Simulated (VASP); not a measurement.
A run of VASP 6.6.1 is set up as follows.

INCAR

```
SYSTEM = In2Ni3S2
ALGO = Normal
EDIFF = 1E-6
ENCUT = 520
ISIF = 2
ISMEAR = 0
LASPH = .True.
LCHARG = .False.
LREAL = .False.
LWAVE = .False.
NBANDS = 43
NELM = 80
PREC = Accurate
SIGMA = 0.1
```

Contents of KPOINTS:

```
k-points
0
Gamma
  9 9 9
  0 0 0
```

Contents of POSCAR:

```
In2Ni3S2
1.0
    2.6313542861      1.5192131054      4.4117294745
   -2.6313542861      1.5192131054      4.4117294745
    0.0000000000     -3.0384262109      4.4117294745
In Ni S
2 3 2
Direct
    0.5000000000      0.5000000000      0.5000000000
    0.0000000000      0.0000000000      0.0000000000
    0.5000000000      0.0000000000      0.0000000000
    0.0000000000      0.5000000000      0.0000000000
    0.0000000000      0.0000000000      0.5000000000
    0.7208985192      0.7208985192      0.7208985192
    0.2791014808      0.2791014808      0.2791014808
```

Potentials or basis: VASP PAW LDA potentials, release 64 (In_d, Ni, S).

Launch:

```bash
$ cat potpaw_LDA.64/In_d/POTCAR potpaw_LDA.64/Ni/POTCAR potpaw_LDA.64/S/POTCAR > POTCAR
$ mpirun -np 1 vasp_std > vasp.out
```

Task: Predict the largest force.

Result: 0.006 eV/Å.

Task: Predict the band gap on the k mesh.

Result: Zero (bands 34 and 35 overlap by 0.43 eV).

Forces in eV/Å, atoms in the order of the input:
```
In   0.000  0.000  0.000
In   0.000  0.000  0.000
Ni   0.000  0.000  0.000
Ni   0.000  0.000  0.000
Ni   0.000  0.000  0.000
S    0.000  0.000 -0.006
S    0.000  0.000  0.006
```

Caveat: spin-orbit coupling is left out, which moves the levels of the heavy elements; the run has no spin polarisation. Spin polarisation is off, so any magnetic state and its effect on volume and gap are missing.

Timing: the LDA single point behind this (7 atoms in its input) took 18 min of wall time on one MPI rank of Intel Xeon 8259CL. The host was shared, so the time is rough.
